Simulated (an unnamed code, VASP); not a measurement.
## Ga in VASP and in the unnamed code

File INCAR:

```
SYSTEM = Ga
ALGO = Fast
EDIFF = 1E-7
EDIFFG = -0.01
ENCUT = 600
GGA = PS
IBRION = 2
ISIF = 3
ISMEAR = 0
LASPH = .True.
LCHARG = .False.
LREAL = .False.
LWAVE = .False.
NELM = 60
NSW = 100
PREC = Accurate
SIGMA = 0.1
```

KPOINTS

```
k-points
0
Gamma
  24 24 20
  0 0 0
```

The input POSCAR:

```
Ga
1.0
    2.7985705343      0.0000000000      0.0000000000
   -1.3992852671      2.4236331770      0.0000000000
    0.0000000000      0.0000000000      2.6743824968
Ga
1
Direct
    0.0000000000      0.0000000000      0.0000000000
```

Input for the unnamed code:

```yaml
crystal:
  lattice:
    - [2.7985705343, 0.0, 0.0]
    - [-1.3992852671, 2.423633177, 0.0]
    - [0.0, 0.0, 2.6743824968]
  atoms:
    - { symbol: Ga, position: [0.0, 0.0, 0.0] }
basis:
  ecutwfc: 420
kpoints:
  mp_grid: { grid: [24, 24, 20] }
hamiltonian:
  xc: pbesol
scf:
  occupations: { method: gaussian, width: 0.1 }
output:
  forces: true
  stress: true
  eigenvalues: true
relax:
  adjacent_minimum: "off"
  f_tol: 0.01
  max_steps: 80
  cell: { stress_tol: 0.05 }
```

Alike in both runs: task relaxation of cell and atoms; functional PBEsol; k mesh 24 × 24 × 20; occupations gaussian, width 0.1 eV; no spin polarisation.

|  | VASP | unnamed code |
| --- | --- | --- |
| version | VASP 6.6.1 | unnamed code |
| potentials or method | VASP PAW PBE potentials, release 64 (Ga_d) | scalar-relativistic, plane waves, PAW |
| plane-wave cutoff (eV) | 600 | 420 |
| valence electrons in the cell | 13 | 13 |

|  | VASP | unnamed code | unnamed code less VASP |
| --- | --- | --- | --- |
| gap on the k mesh at the Fermi level, each at its own relaxed structure (eV) | none | none | - |
| relaxed volume (Å³/atom) | 18.15 | 18.12 | -0.026 |
| relaxed length of the cell vector where the two differ most in proportion (Å) | 2.682 | 2.681 | -0.0015 |

VASP's potentials were made for PBE, not for PBEsol. A gap of «none» marks a metal or a gap that the smearing closes.
